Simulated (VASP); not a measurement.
# SnTe (rocksalt type) (Fm-3m) in VASP: further runs

The runs below take SnTe (rocksalt type) through single point, with LDA.

Everything below comes from runs of VASP 6.6.1. Logs are shortened: lines on timing, memory, paths and dates and some standing lists are left out, and cuts for length are marked.

### 1 The cell of the first run

Symmetry: Fm-3m, No. 225, cubic system. The conventional cell has a = 6.108 Å, b = 6.108 Å, c = 6.108 Å, α = 90.00°, β = 90.00°, γ = 90.00°. Within 4.0 Å of Sn (site symmetry m-3m) lie 6 Te at 3.05 Å. Within 4.0 Å of Te (site symmetry m-3m) lie 6 Sn at 3.05 Å.

### 2 Single point, LDA (28.48 Å³/atom)

The input, INCAR:

```
SYSTEM = SnTe
ALGO = Normal ; EDIFF = 1E-6
ENCUT = 500 ; GGA_COMPAT = .FALSE.
ISIF = 2 ; ISMEAR = -1
LASPH = .TRUE. ; LCHARG = .FALSE.
LREAL = .FALSE. ; LWAVE = .FALSE.
NBANDS = 17 ; NELM = 120
PREC = Accurate ; SIGMA = 0.08
```

The input, KPOINTS:

```
k-points
0
G
  13 13 13
  0 0 0
```

The input, POSCAR:

```
SnTe
1.0
    0.0000000000      3.0540100288      3.0540100288
    3.0540100288      0.0000000000      3.0540100288
    3.0540100288      3.0540100288      0.0000000000
Sn Te
1 1
Direct
    0.0000000000      0.0000000000      0.0000000000
    0.5000000000      0.5000000000      0.5000000000
```

Potentials or basis: VASP PAW LDA potentials, release 64 (Sn_d, Te).

The run is started by

```
$ cat potpaw_LDA.64/Sn_d/POTCAR potpaw_LDA.64/Te/POTCAR > POTCAR
$ mpirun -np 1 vasp_std > vasp.out
```

OUTCAR:

```text
SYSTEM = SnTe
   EDIFF = 1E-6
   ENCUT = 500
   ISIF = 2
   ISMEAR = -1
   LASPH = .TRUE.
   LREAL = .FALSE.
   NELM = 120
   PREC = Accurate

 ion  position               nearest neighbor table
   1  0.000  0.000  0.000-   2 3.05   2 3.05   2 3.05   2 3.05   2 3.05   2 3.05
   2  0.500  0.500  0.500-   1 3.05   1 3.05   1 3.05   1 3.05   1 3.05   1 3.05

  LATTYP: Found a face centered cubic cell.
 ALAT       =     6.1080200576

  Lattice vectors:

 A1 = (   0.0000000000,   3.0540100288,   3.0540100288)
 A2 = (   3.0540100288,   0.0000000000,   3.0540100288)
 A3 = (   3.0540100288,   3.0540100288,   0.0000000000)

Analysis of symmetry for initial positions (statically):
=====================================================================
 Subroutine PRICEL returns:
 Original cell was already a primitive cell.

 Routine SETGRP: Setting up the symmetry group for a
 face centered cubic supercell.

 Subroutine GETGRP returns: Found 48 space group operations
 (whereof 48 operations were pure point group operations)
 out of a pool of 48 trial point group operations.

The static configuration has the point symmetry O_h .

Analysis of symmetry for dynamics (positions and initial velocities):
=====================================================================
 Subroutine PRICEL returns:
 Original cell was already a primitive cell.

 Routine SETGRP: Setting up the symmetry group for a
 face centered cubic supercell.

 Subroutine GETGRP returns: Found 48 space group operations
 (whereof 48 operations were pure point group operations)
 out of a pool of 48 trial point group operations.

The dynamic configuration has the point symmetry O_h .

 Subroutine INISYM returns: Found 48 space group operations
 (whereof 48 operations are pure point group operations),
 and found     1 'primitive' translations

----------------------------------------------------------------------------------------

                                     Primitive cell

  volume of cell :      56.9694

  direct lattice vectors                    reciprocal lattice vectors
     0.000000000  3.054010029  3.054010029    -0.163719174  0.163719174  0.163719174
     3.054010029  0.000000000  3.054010029     0.163719174 -0.163719174  0.163719174
     3.054010029  3.054010029  0.000000000     0.163719174  0.163719174 -0.163719174

  length of vectors
     4.319022402  4.319022402  4.319022402     0.283569928  0.283569928  0.283569928

  position of ions in fractional coordinates (direct lattice)
     0.000000000  0.000000000  0.000000000
     0.500000000  0.500000000  0.500000000

  ion indices of the primitive-cell ions
   primitive index   ion index
                 1           1
                 2           2

----------------------------------------------------------------------------------------

 KPOINTS: k-points

Automatic generation of k-mesh.
 Grid dimensions read from file:
 generate k-points for:   13   13   13

 Generating k-lattice:

  Cartesian coordinates                     Fractional coordinates (reciprocal lattice)
    -0.012593783  0.012593783  0.012593783     0.076923077  0.000000000  0.000000000
     0.012593783 -0.012593783  0.012593783     0.000000000  0.076923077  0.000000000
     0.012593783  0.012593783 -0.012593783     0.000000000  0.000000000  0.076923077

  Length of vectors
     0.021813071  0.021813071  0.021813071

  Shift w.r.t. Gamma in fractional coordinates (k-lattice)
     0.000000000  0.000000000  0.000000000

 Subroutine IBZKPT returns following result:
 ===========================================

 Found     84 irreducible k-points:

 Following reciprocal coordinates:
            Coordinates               Weight
  0.000000  0.000000  0.000000      1.000000
  0.076923  0.000000  0.000000      8.000000
  0.153846  0.000000  0.000000      8.000000
  0.230769  0.000000  0.000000      8.000000
  0.307692  0.000000  0.000000      8.000000
  0.384615  0.000000  0.000000      8.000000
[... 16 lines left out ...]
  0.384615  0.153846  0.000000     24.000000
  0.461538  0.153846  0.000000     24.000000
 [... further k-points ...]
   k-points           NKPTS =     84   k-points in BZ     NKDIM =     84   number of bands    NBANDS=     17
   number of dos      NEDOS =    301   number of ions     NIONS =      2
   total plane-waves  NPLWV =  32768
   dimension x,y,z NGX =    32 NGY =   32 NGZ =   32
   dimension x,y,z NGXF=    64 NGYF=   64 NGZF=   64
   ions per type =               1   1
   NGX,Y,Z   is equivalent  to a cutoff of  12.32, 12.32, 12.32 a.u.
   NGXF,Y,Z  is equivalent  to a cutoff of  24.63, 24.63, 24.63 a.u.
 SYSTEM =  SnTe
   PREC   = accura    normal or accurate (medium, high low for compatibility)
   ISTART =      0    job   : 0-new  1-cont  2-samecut
   ICHARG =      2    charge: 1-file 2-atom 10-const
   ISPIN  =      1    spin polarized calculation?
   LNONCOLLINEAR =      F non collinear calculations
   LSORBIT =      F    spin-orbit coupling
   LASPH  =      T    aspherical Exc in radial PAW
   ENCUT  =  500.0 eV  36.75 Ry    6.06 a.u.   7.87  7.87  7.87*2*pi/ulx,y,z
   NELM   =    120;   NELMIN=  2; NELMDL= -5     # of ELM steps
   EDIFF  = 0.1E-05   stopping-criterion for ELM
   LREAL  =      F    real-space projection
   EDIFFG = 0.1E-04   stopping-criterion for IOM
   NSW    =      0    number of steps for IOM
   IBRION =     -1    ionic relax: 0-MD 1-quasi-New 2-CG
   NFREE  =      0    steps in history (QN), initial steepest desc. (CG)
   ISIF   =      2    stress and relaxation
   ISYM   =      2    0-nonsym 1-usesym 2-fastsym
   POTIM  = 0.5000    time-step for ionic-motion
   TEBEG  =    0.0;   TEEND  =   0.0 temperature during run
   PSTRESS=    0.0 pullay stress
   NELECT =      20.0000    total number of electrons
   NUPDOWN=      -1.0000    fix difference up-down
   EMIN   =  10.00;   EMAX   =-10.00  energy-range for DOS
   EFERMI =   0.00;   METHOD = LEGACY
   ISMEAR =    -1;   SIGMA  =   0.08  broadening in eV -4-tet -1-fermi 0-gaus
   EFERMI_NEDOS =   21; number of points for ismear=-14 and -15
   IALGO  =     38    algorithm
   IMIX   =      4    mixing-type and parameters
     AMIX     =   0.40;   BMIX     =  1.00
     AMIX_MAG =   1.60;   BMIX_MAG =  1.00
  volume/ion in A,a.u.               =      28.48       192.22
  Fermi-wavevector in a.u.,A,eV,Ry     =   1.154882  2.182411 18.146811  1.333753
  Thomas-Fermi vector in A             =   2.291515
   LORBIT       =      0    0 simple, 1 ext, 2 COOP (PROOUT), +10 PAW based schemes
   GGA     = CA    functional components
   LHFCALC =     F    Hartree Fock is set to
   AEXX    =    0.0000 exact exchange contribution
   IVDW    =     0    specifies the selected vdW correction
   LEPSILON=     F    determine dielectric tensor
   LRPA    =     F    only Hartree local field effects (RPA)
 non-spin polarized calculation
  energy-cutoff  :      500.00
  volume of cell :       56.97
 maximum number of plane-waves:      1463
   NGX = 15   NGY = 15   NGZ = 15

 number of electron      19.9999991 magnetization

 Free energy of the ion-electron system (eV)
  ---------------------------------------------------
  ext. energy  EPLUGINS =         0.00000000
  ---------------------------------------------------
  free energy    TOTEN  =        -8.79220916 eV

  energy without entropy =       -8.78868395  energy(sigma->0) =       -8.79044656

 E-fermi :   7.9614     XC(G=0): -10.1537

 val. band max:        7.8181159764   @ k =   0.4615   0.0000   0.0000
 cond. band min:       8.1764999215   @ k =  -0.3846   0.0769   0.0000
 fundamental gap:      0.3583839451
 Fermi energy:         7.9613807103

 k-point     1 :       0.0000    0.0000    0.0000
  band No.  band energies     occupation
      1     -13.8770      2.00000
      2     -13.8770      2.00000
      3     -13.8618      2.00000
      4     -13.8618      2.00000
      5     -13.8618      2.00000
      6      -5.5786      2.00000
[... 9 lines left out ...]
     16      12.5829      0.00000
     17      14.4782      0.00000

 k-point     2 :       0.0769    0.0000    0.0000
  band No.  band energies     occupation
      1     -13.8774      2.00000
      2     -13.8774      2.00000
      3     -13.8616      2.00000
      4     -13.8613      2.00000
      5     -13.8613      2.00000
      6      -5.5211      2.00000
[... 9 lines left out ...]
     16      12.7207      0.00000
     17      14.9967      0.00000

 k-point     3 :       0.1538    0.0000    0.0000
  band No.  band energies     occupation
      1     -13.8786      2.00000
      2     -13.8786      2.00000
      3     -13.8613      2.00000
      4     -13.8598      2.00000
      5     -13.8598      2.00000
      6      -5.3514      2.00000
[... 9 lines left out ...]
     16      13.0988      0.00000
     17      16.2037      0.00000

 k-point     4 :       0.2308    0.0000    0.0000
  band No.  band energies     occupation
      1     -13.8805      2.00000
      2     -13.8805      2.00000
      3     -13.8609      2.00000
      4     -13.8575      2.00000
      5     -13.8575      2.00000
      6      -5.0796      2.00000
[... 9 lines left out ...]
     16      13.6955      0.00000
     17      17.7489      0.00000
[... 343 lines left out ...]
      1     -13.8879      2.00000
      2     -13.8766      2.00000
      3     -13.8627      2.00000
      4     -13.8550      2.00000
      5     -13.8539      2.00000
      6      -4.7842      2.00000
[... 9 lines left out ...]
     16      15.3257      0.00000
     17      17.0169      0.00000

 k-point    23 :       0.3846    0.1538    0.0000
  band No.  band energies     occupation
      1     -13.8896      2.00000
      2     -13.8787      2.00000
      3     -13.8615      2.00000
      4     -13.8537      2.00000
      5     -13.8517      2.00000
      6      -4.4348      2.00000
[... 9 lines left out ...]
     16      16.2552      0.00000
     17      18.1860      0.00000

 k-point    24 :       0.4615    0.1538    0.0000
  band No.  band energies     occupation
      1     -13.8901      2.00000
      2     -13.8809      2.00000
      3     -13.8600      2.00000
      4     -13.8530      2.00000
      5     -13.8505      2.00000
      6      -4.1007      2.00000
[... 9 lines left out ...]
     16      17.1803      0.00000
     17      17.3188      0.00000

 [... further k-points ...]

------------------------ aborting loop because EDIFF is reached ----------------------------------------

  FORCE on cell =-STRESS in cart. coord.  units (eV):
  Direction    XX          YY          ZZ          XY          YZ          ZX
  --------------------------------------------------------------------------------------
  -------------------------------------------------------------------------------------
  Total        1.2794841      1.2794841      1.2794841     -0.0000000     -0.0000000      0.0000000
  in kB       35.9835580     35.9835580     35.9835580     -0.0000000     -0.0000000      0.0000000
  external PRESSURE =      35.9835580 kB  Pullay stress =       0.0000000 kB

 VOLUME and BASIS-vectors are now :
 -----------------------------------------------------------------------------
  energy-cutoff  :      500.00
  volume of cell :       56.97
      direct lattice vectors                 reciprocal lattice vectors
     0.000000000  3.054010029  3.054010029    -0.163719174  0.163719174  0.163719174
     3.054010029  0.000000000  3.054010029     0.163719174 -0.163719174  0.163719174
     3.054010029  3.054010029  0.000000000     0.163719174  0.163719174 -0.163719174

 POSITION                                       TOTAL-FORCE (eV/Angst)
 -----------------------------------------------------------------------------------
      0.00000      0.00000      0.00000         0.000000      0.000000      0.000000
      3.05401      3.05401      3.05401        -0.000000     -0.000000     -0.000000
 -----------------------------------------------------------------------------------
    total drift:                                0.000000     -0.000000     -0.000000

  FREE ENERGIE OF THE ION-ELECTRON SYSTEM (eV)
  ---------------------------------------------------
  free  energy   TOTEN  =        -8.7922091617 eV

  energy  without entropy=       -8.7886839488  energy(sigma->0) =       -8.79044656
```

Run time: 37 s. Hardware: 1 thread of Intel Xeon (Emerald Rapids), shared host; peak memory 0.21 GiB.

What came out:

* Free energy: -8.7922 eV
* Pressure: 3.6 GPa

Caveat: this odd mesh misses L, so gap, dielectric constants and Born charges aren't listed; the cell stands under pressure; spin-orbit coupling is left out, which moves the levels of the heavy elements.

[end of part 1 of 2]
